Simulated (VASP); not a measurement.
# RbAg4 (I4/m) in VASP: single point with PBE

Aim: the single point of RbAg4 with PBE.

Everything below comes from runs of VASP 6.6.1. Logs are shortened: lines on timing, memory, paths and dates and some standing lists are left out, and cuts for length are marked.

## 1. The cell of the first run

It takes space group I4/m (No. 87, tetragonal). The conventional cell has a = 7.382 Å, b = 7.382 Å, c = 4.504 Å, α = 90.00°, β = 90.00°, γ = 90.00°. Rb (site symmetry 4/m) has 16 Ag at 3.36 to 4.45 Å and 2 Rb at 4.50 Å within 4.6 Å. Ag (site symmetry m) has 9 Ag at 2.78 to 3.58 Å and 3 Rb at 3.36 Å within 3.7 Å.

## 2. Single point, PBE

INCAR

```
PREC = Accurate ; ENCUT = 500
EDIFF = 1E-6 ; ISMEAR = 0
SIGMA = 0.2 ; LREAL = F
LASPH = T ; NELM = 120
ALGO = Normal ; ISIF = 2
LWAVE = F ; LCHARG = T
GGA = PE ; LELF = T
LVHAR = T ; NBANDS = 34
GGA_COMPAT = F
```

KPOINTS

```
Automatic mesh
0
Gamma
  4 4 4
```

POSCAR

```
RbAg4
1.0
   -3.6911939797      3.6911939797      2.2518761698
    3.6911939797     -3.6911939797      2.2518761698
    3.6911939797      3.6911939797     -2.2518761698
Rb Ag
1 4
Direct
    0.0000000000      0.0000000000      0.0000000000
    0.1715514071      0.5783553301      0.7499067371
    0.5783553301      0.8284485929      0.4068039230
    0.4216446699      0.1715514071      0.5931960770
    0.8284485929      0.4216446699      0.2500932629
```

Potentials or basis: VASP PAW PBE potentials, release 64 (Rb_sv, Ag).

On the command line:

```bash
cat potpaw_PBE.64/Rb_sv/POTCAR potpaw_PBE.64/Ag/POTCAR > POTCAR
mpirun -np 1 vasp_std > vasp.out
```

OUTCAR:

```text
PREC = Accurate
   ENCUT = 500
   EDIFF = 1E-6
   ISMEAR = 0
   LREAL = F
   LASPH = T
   NELM = 120
   ISIF = 2
   GGA = PE

 ion  position               nearest neighbor table
   1  0.000  0.000  0.000-   3 3.36   4 3.36   3 3.36   4 3.36   2 3.36   5 3.36   2 3.36   5 3.36
                             3 3.36   4 3.36   2 3.36   5 3.36   2 4.45   5 4.45   4 4.45   3 4.45
   2  0.172  0.578  0.750-   5 2.78   3 2.99   4 2.99   3 2.99   4 2.99   1 3.36   1 3.36   1 3.36
                             4 3.53   3 3.53   5 3.58   5 3.58   1 4.45
   3  0.578  0.828  0.407-   4 2.78   2 2.99   5 2.99   2 2.99   5 2.99   1 3.36   1 3.36   1 3.36
                             5 3.53   2 3.53   4 3.58   4 3.58   1 4.45
   4  0.422  0.172  0.593-   3 2.78   5 2.99   2 2.99   5 2.99   2 2.99   1 3.36   1 3.36   1 3.36
                             2 3.53   5 3.53   3 3.58   3 3.58   1 4.45
   5  0.828  0.422  0.250-   2 2.78   4 2.99   3 2.99   4 2.99   3 2.99   1 3.36   1 3.36   1 3.36
                             3 3.53   4 3.53   2 3.58   2 3.58   1 4.45

  LATTYP: Found a body centered tetragonal cell.
 ALAT       =     7.3823879594
 C/A-ratio  =     0.6100671442

  Lattice vectors:

 A1 = (  -3.6911939797,   3.6911939797,   2.2518761698)
 A2 = (   3.6911939797,  -3.6911939797,   2.2518761698)
 A3 = (   3.6911939797,   3.6911939797,  -2.2518761698)

Analysis of symmetry for initial positions (statically):
=====================================================================
 Subroutine PRICEL returns:
 Original cell was already a primitive cell.

 Routine SETGRP: Setting up the symmetry group for a
 body centered tetragonal supercell.

 Subroutine GETGRP returns: Found  8 space group operations
 (whereof  8 operations were pure point group operations)
 out of a pool of 16 trial point group operations.

The static configuration has the point symmetry C_4h.

Analysis of symmetry for dynamics (positions and initial velocities):
=====================================================================
 Subroutine PRICEL returns:
 Original cell was already a primitive cell.

 Routine SETGRP: Setting up the symmetry group for a
 body centered tetragonal supercell.

 Subroutine GETGRP returns: Found  8 space group operations
 (whereof  8 operations were pure point group operations)
 out of a pool of 16 trial point group operations.

The dynamic configuration has the point symmetry C_4h.

 Subroutine INISYM returns: Found  8 space group operations
 (whereof  8 operations are pure point group operations),
 and found     1 'primitive' translations

----------------------------------------------------------------------------------------

                                     Primitive cell

  volume of cell :     122.7265

  direct lattice vectors                    reciprocal lattice vectors
    -3.691193980  3.691193980  2.251876170     0.000000000  0.135457525  0.222037076
     3.691193980 -3.691193980  2.251876170     0.135457525  0.000000000  0.222037076
     3.691193980  3.691193980 -2.251876170     0.135457525  0.135457525  0.000000000

  length of vectors
     5.685136082  5.685136082  5.685136082     0.260094606  0.260094606  0.191565869

  position of ions in fractional coordinates (direct lattice)
     0.000000000  0.000000000  0.000000000
     0.171551407  0.578355330  0.749906737
     0.578355330  0.828448593  0.406803923
     0.421644670  0.171551407  0.593196077
     0.828448593  0.421644670  0.250093263

  ion indices of the primitive-cell ions
   primitive index   ion index
                 1           1
                 2           2
                 3           3
                 4           4
                 5           5

----------------------------------------------------------------------------------------

 KPOINTS: Automatic mesh

Automatic generation of k-mesh.
 Grid dimensions read from file:
 generate k-points for:    4    4    4

 Generating k-lattice:

  Cartesian coordinates                     Fractional coordinates (reciprocal lattice)
     0.000000000  0.033864381  0.055509269     0.250000000  0.000000000  0.000000000
     0.033864381  0.000000000  0.055509269     0.000000000  0.250000000  0.000000000
     0.033864381  0.033864381  0.000000000     0.000000000  0.000000000  0.250000000

  Length of vectors
     0.065023652  0.065023652  0.047891467

  Shift w.r.t. Gamma in fractional coordinates (k-lattice)
     0.000000000  0.000000000  0.000000000

 Subroutine IBZKPT returns following result:
 ===========================================

 Found     14 irreducible k-points:

 Following reciprocal coordinates:
            Coordinates               Weight
  0.000000  0.000000  0.000000      1.000000
  0.250000  0.000000  0.000000      8.000000
  0.500000  0.000000  0.000000      4.000000
  0.250000  0.250000  0.000000      8.000000
  0.500000  0.250000  0.000000      8.000000
 -0.250000  0.500000  0.000000      8.000000
 -0.250000  0.250000  0.000000      4.000000
  0.500000  0.500000  0.000000      2.000000
  0.250000  0.250000  0.250000      2.000000
 -0.250000  0.250000  0.250000      4.000000
  0.500000  0.500000  0.250000      4.000000
 -0.250000  0.500000  0.250000      8.000000
 -0.250000 -0.250000  0.250000      2.000000
  0.500000  0.500000  0.500000      1.000000
   k-points           NKPTS =     14   k-points in BZ     NKDIM =     14   number of bands    NBANDS=     34
   number of dos      NEDOS =    301   number of ions     NIONS =      5
   total plane-waves  NPLWV =  74088
   dimension x,y,z NGX =    42 NGY =   42 NGZ =   42
   dimension x,y,z NGXF=    84 NGYF=   84 NGZF=   84
   ions per type =               1   4
   NGX,Y,Z   is equivalent  to a cutoff of  12.28, 12.28, 12.28 a.u.
   NGXF,Y,Z  is equivalent  to a cutoff of  24.56, 24.56, 24.56 a.u.
 SYSTEM =  unknown system
   PREC   = accura    normal or accurate (medium, high low for compatibility)
   ISTART =      0    job   : 0-new  1-cont  2-samecut
   ICHARG =      2    charge: 1-file 2-atom 10-const
   ISPIN  =      1    spin polarized calculation?
   LNONCOLLINEAR =      F non collinear calculations
   LSORBIT =      F    spin-orbit coupling
   LASPH  =      T    aspherical Exc in radial PAW
   ENCUT  =  500.0 eV  36.75 Ry    6.06 a.u.  10.37 10.37 10.37*2*pi/ulx,y,z
   NELM   =    120;   NELMIN=  2; NELMDL= -5     # of ELM steps
   EDIFF  = 0.1E-05   stopping-criterion for ELM
   LREAL  =      F    real-space projection
   EDIFFG = 0.1E-04   stopping-criterion for IOM
   NSW    =      0    number of steps for IOM
   IBRION =     -1    ionic relax: 0-MD 1-quasi-New 2-CG
   NFREE  =      0    steps in history (QN), initial steepest desc. (CG)
   ISIF   =      2    stress and relaxation
   ISYM   =      2    0-nonsym 1-usesym 2-fastsym
   POTIM  = 0.5000    time-step for ionic-motion
   TEBEG  =    0.0;   TEEND  =   0.0 temperature during run
   PSTRESS=    0.0 pullay stress
   NELECT =      53.0000    total number of electrons
   NUPDOWN=      -1.0000    fix difference up-down
   EMIN   =  10.00;   EMAX   =-10.00  energy-range for DOS
   EFERMI =   0.00;   METHOD = LEGACY
   ISMEAR =     0;   SIGMA  =   0.20  broadening in eV -4-tet -1-fermi 0-gaus
   EFERMI_NEDOS =   21; number of points for ismear=-14 and -15
   IALGO  =     38    algorithm
   IMIX   =      4    mixing-type and parameters
     AMIX     =   0.40;   BMIX     =  1.00
     AMIX_MAG =   1.60;   BMIX_MAG =  1.00
  volume/ion in A,a.u.               =      24.55       165.64
  Fermi-wavevector in a.u.,A,eV,Ry     =   1.237430  2.338404 20.833696  1.531233
  Thomas-Fermi vector in A             =   2.371998
   LORBIT       =      0    0 simple, 1 ext, 2 COOP (PROOUT), +10 PAW based schemes
   GGA     = PE    functional components
   LHFCALC =     F    Hartree Fock is set to
   AEXX    =    0.0000 exact exchange contribution
   IVDW    =     0    specifies the selected vdW correction
   LEPSILON=     F    determine dielectric tensor
   LRPA    =     F    only Hartree local field effects (RPA)
 non-spin polarized calculation
 Gauss-broadening in eV      SIGMA  =   0.20
  energy-cutoff  :      500.00
  volume of cell :      122.73
 maximum number of plane-waves:      3157
 NGX is ok and might be reduce to    42

 number of electron      53.0000010 magnetization

 Free energy of the ion-electron system (eV)
  ---------------------------------------------------
  ext. energy  EPLUGINS =         0.00000000
  ---------------------------------------------------
  free energy    TOTEN  =       -10.37616895 eV

  energy without entropy =      -10.34140730  energy(sigma->0) =      -10.35878812

 E-fermi :   4.6028     XC(G=0): -10.0439

 val. band max:        4.4189190409   @ k =   0.2500   0.2500   0.2500
 cond. band min:       4.6165812074   @ k =  -0.2500  -0.2500   0.2500
 fundamental gap:      0.1976621665
 Fermi energy:         4.6027867795

 k-point     1 :       0.0000    0.0000    0.0000
  band No.  band energies     occupation
      1     -22.3452      2.00000
      2      -6.6307      2.00000
      3      -6.6307      2.00000
      4      -6.5317      2.00000
      5      -1.1640      2.00000
      6      -0.6696      2.00000
[... 26 lines left out ...]
     33       9.3446      0.00000
     34       9.7424      0.00000

 k-point     2 :       0.2500    0.0000    0.0000
  band No.  band energies     occupation
      1     -22.3408      2.00000
      2      -6.6548      2.00000
      3      -6.6258      2.00000
      4      -6.6214      2.00000
      5      -0.7299      2.00000
      6      -0.7099      2.00000
[... 26 lines left out ...]
     33       9.6547      0.00000
     34      10.4882      0.00000
[... 405 lines left out ...]
     33      10.5791      0.00000
     34      11.1409      0.00000

 k-point    14 :       0.5000    0.5000    0.5000
  band No.  band energies     occupation
      1     -22.3433      2.00000
      2      -6.6716      2.00000
      3      -6.6716      2.00000
      4      -6.5292      2.00000
      5      -0.7375      2.00000
      6      -0.6802      2.00000
[... 26 lines left out ...]
     33      10.7342      0.00000
     34      11.1990      0.00000

------------------------ aborting loop because EDIFF is reached ----------------------------------------

  FORCE on cell =-STRESS in cart. coord.  units (eV):
  Direction    XX          YY          ZZ          XY          YZ          ZX
  --------------------------------------------------------------------------------------
  -------------------------------------------------------------------------------------
  Total        0.2128853      0.2128853      0.1420511      0.0000003      0.0000000      0.0000000
  in kB        2.7791882      2.7791882      1.8544579      0.0000036      0.0000000      0.0000000
  external PRESSURE =       2.4709448 kB  Pullay stress =       0.0000000 kB

 VOLUME and BASIS-vectors are now :
 -----------------------------------------------------------------------------
  energy-cutoff  :      500.00
  volume of cell :      122.73
      direct lattice vectors                 reciprocal lattice vectors
    -3.691193980  3.691193980  2.251876170     0.000000000  0.135457525  0.222037076
     3.691193980 -3.691193980  2.251876170     0.135457525  0.000000000  0.222037076
     3.691193980  3.691193980 -2.251876170     0.135457525  0.135457525  0.000000000

 POSITION                                       TOTAL-FORCE (eV/Angst)
 -----------------------------------------------------------------------------------
      0.00000      0.00000      0.00000         0.000000      0.000000      0.000000
      4.26964      1.26646      0.00000        -0.004955      0.022016     -0.000000
      2.42473      0.57845      2.25188        -0.022016     -0.004955      0.000000
      1.26646      3.11274     -0.00000         0.022016      0.004955     -0.000000
     -0.57845      2.42473      2.25188         0.004955     -0.022016      0.000000
 -----------------------------------------------------------------------------------
    total drift:                                0.000000      0.000000     -0.000000

  FREE ENERGIE OF THE ION-ELECTRON SYSTEM (eV)
  ---------------------------------------------------
  free  energy   TOTEN  =       -10.3761689528 eV

  energy  without entropy=      -10.3414072959  energy(sigma->0) =      -10.35878812
```

It took 83 s on 1 thread of Intel Xeon 8481C, shared host; peak memory 0.27 GiB.

What came out:

```yaml
Free_energy: -10.3762 eV
Pressure: 0.2 GPa
Largest_force: 0.023 eV/Å
Band_gap_on_the_k_mesh: zero (an odd number of electrons rules out a gap without spin polarisation)
```

Forces in eV/Å, atoms in the order of the input:
```
Rb   0.000  0.000  0.000
Ag  -0.005  0.022  0.000
Ag  -0.022 -0.005  0.000
Ag   0.022  0.005  0.000
Ag   0.005 -0.022  0.000
```

Caveat: the k points lie up to 0.41 Å⁻¹ apart, too coarse for converged energies and pressures of a metal.

The gap in the log of VASP goes by the Fermi energy; the results here count the filled bands.